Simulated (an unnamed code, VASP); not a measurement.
One calculation of Y3Zr2F, two programs

```
Y Zr F
1.0
     5.56140    0.00000    0.00000
    -2.78070    4.81631    0.00000
     0.00000    0.00000    4.06105
Y Zr F
3 2 1
Direct
  0.00000 0.50000 0.50000
  0.50000 0.00000 0.50000
  0.50000 0.50000 0.50000
  0.33333 0.66667 0.00000
  0.66667 0.33333 0.00000
  0.00000 0.00000 0.00000
```

Change from the starting cell: species swapped into the TbGa2Co3 type (P6/mmm, No. 191).

Alike in both runs: task relaxation of cell and atoms; functional PBE; k mesh 6 × 6 × 4; occupations gaussian, width 0.1 eV; no spin polarisation.

|  | VASP | unnamed code |
| --- | --- | --- |
| version | VASP 6.6.1 | unnamed code |
| potentials or method | VASP PAW PBE potentials, release 64 (Y_sv, Zr_sv, F), cutoff 600 eV | scalar-relativistic, plane waves, PAW |
| valence electrons in the cell | 64 | 64 |

The unnamed code gave:

| Item | Value |
| --- | --- |
| gap on the k mesh at the Fermi level, each at its own relaxed structure (eV) | none |
| relaxed volume (Å³/atom) | 32.57 |
| relaxed cell length with the largest relative difference (Å) | 4.747 |

Problem. Which values does VASP return?

Solution. gap on the k mesh at the Fermi level, each at its own relaxed structure (eV): none; relaxed volume (Å³/atom): 30.85; relaxed cell length with the largest relative difference (Å): 5.077.

A gap of «none» marks a metal or a gap that the smearing closes. One of these differences is far larger than is usual between the two programs; its cause wasn't traced.

The k mesh is coarse, so the values compare programs but aren't converged. Noted on VASP's run: the volume moved by over 15 %.

Cost of the runs:

- unnamed code: 229 s of wall time on 1 thread of an Intel Xeon at 2.5 GHz (Skylake/Cascade Lake), started by `dft run input.yaml --threads 1 --pin off --max-ram 2560MiB --backend cpu --events-out ev --progress --plain --runs-dir out`.

Each time is that of a single run on a shared host, so it is rough. The unnamed code's time covers its whole relaxation, of 14 steps. The unnamed code was a development build.
